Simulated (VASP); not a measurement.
Input of a VASP 6.6.1 run:

INCAR

```
PREC = Accurate
ENCUT = 520
EDIFF = 1E-7
ISMEAR = -1
SIGMA = 0.05
LREAL = Auto
LASPH = T
NELM = 60
ALGO = Normal
ISIF = 2
LWAVE = F
LCHARG = T
GGA = PE
LELF = T
LVHAR = T
NBANDS = 141
```

The input KPOINTS:

```
regular mesh
0
Gamma
  2 2 1
```

Contents of POSCAR:

```
BaTiO3
1.0
    5.6677180000      0.0000000000      0.0000000000
    0.0000000000      8.0153630000      0.0000000000
    0.0000000000      0.0000000000     19.0846470000
Ba Ti O
6 6 18
Direct
    0.5000072340      0.2499949160      0.0523981397
    0.0206432289      0.2679604155      0.2177561890
    0.4900561390      0.2863376244      0.3970207047
    0.5000072340      0.7499972241      0.0523981397
   -0.0005293136      0.7527294771      0.2140987989
    0.4432648202      0.7528542375      0.4019146909
    0.0000000000      0.0000000000      0.0523981397
    0.5418230053     -0.0102428299      0.2266743524
   -0.0120859930      0.0021084510      0.3864729591
    0.0000000000      0.5000023081      0.0523981397
    0.5049474939      0.4840953554      0.2202712998
   -0.0012703525      0.4949120832      0.3838006540
    0.2499947951      0.0000000000      0.1266410639
    0.7500020290      0.0000000000      0.1266410639
    0.0000000000      0.2499949160      0.0523981397
    0.8144371333     -0.0093570310      0.2763425491
    0.3252631835     -0.0066622061      0.2938802064
    0.5136282363      0.2638932260      0.1898594195
    0.2493596188      0.0215710754      0.4464897884
    0.7576241443     -0.0164184704      0.4462854356
   -0.0146972732      0.2626955261      0.3622073806
    0.2499947951      0.5000023081      0.1266410639
    0.7500020290      0.5000023081      0.1266410639
    0.0000000000      0.7499972241      0.0523981397
    0.7568301740      0.4975445279      0.2778568553
    0.2710438310      0.4868899886      0.2811893770
    0.5073823362      0.7630346873      0.1951411519
    0.2412258337      0.4892230084      0.4429214750
    0.7202369631      0.5353718852      0.4303616410
    0.0235368097      0.7455058492      0.3534883302
```

Potentials or basis: VASP PAW PBE potentials, release 64 (Ba_sv, Ti_sv, O).

The run is started by

```console
$ cat potpaw_PBE.64/Ba_sv/POTCAR potpaw_PBE.64/Ti_sv/POTCAR potpaw_PBE.64/O/POTCAR > POTCAR
$ mpirun -np 1 vasp_std > vasp.out
```

Task: What does it give for the band gap on the k mesh?

Result: Zero (bands 120 and 121 overlap by 0.02 eV).

Task: What does it give for the largest force?

Result: 7.620 eV/Å.

Forces on the atoms (eV/Å):
```
Ba   0.054 -0.077  2.103
Ba  -0.369 -1.221  0.376
Ba   0.690 -2.708 -0.273
Ba   0.008  0.082  2.301
Ba   1.048 -0.731  0.580
Ba   1.185  1.090 -0.038
Ti   0.133  0.134  7.618
Ti  -1.132  0.136  0.301
Ti   0.793  0.247  0.158
Ti  -0.121  0.011  7.258
Ti   1.277  1.655  0.341
Ti  -1.246  1.140 -0.428
O   -1.733  0.139 -3.817
O    1.745  0.117 -3.948
O    0.004  0.078 -2.194
O   -0.967  0.860  0.154
O    0.181  0.562 -0.879
O   -0.014 -1.556  0.400
O   -1.718 -0.166 -0.972
O    0.518  0.399 -0.777
O   -0.068 -0.849  0.216
O   -1.479  0.209 -3.729
O    1.778  0.280 -4.009
O    0.000 -0.064 -2.203
O   -0.525 -0.018 -0.546
O   -0.239  0.269  0.494
O    0.201 -0.403  0.047
O   -1.798  0.921  0.419
O    2.168 -0.776  0.133
O   -0.377  0.243  0.915
```

Caveat: the k points lie up to 0.55 Å⁻¹ apart; there is no dipole correction, which matters where the two faces differ; spin-orbit coupling is left out, which moves the levels of the heavy elements.

The PBE single point behind this (30 atoms in its input) needed 35 min (wall time) on one MPI rank of Intel Xeon Platinum 8259CL (Skylake/Cascade Lake). The host was shared, so the time is rough.
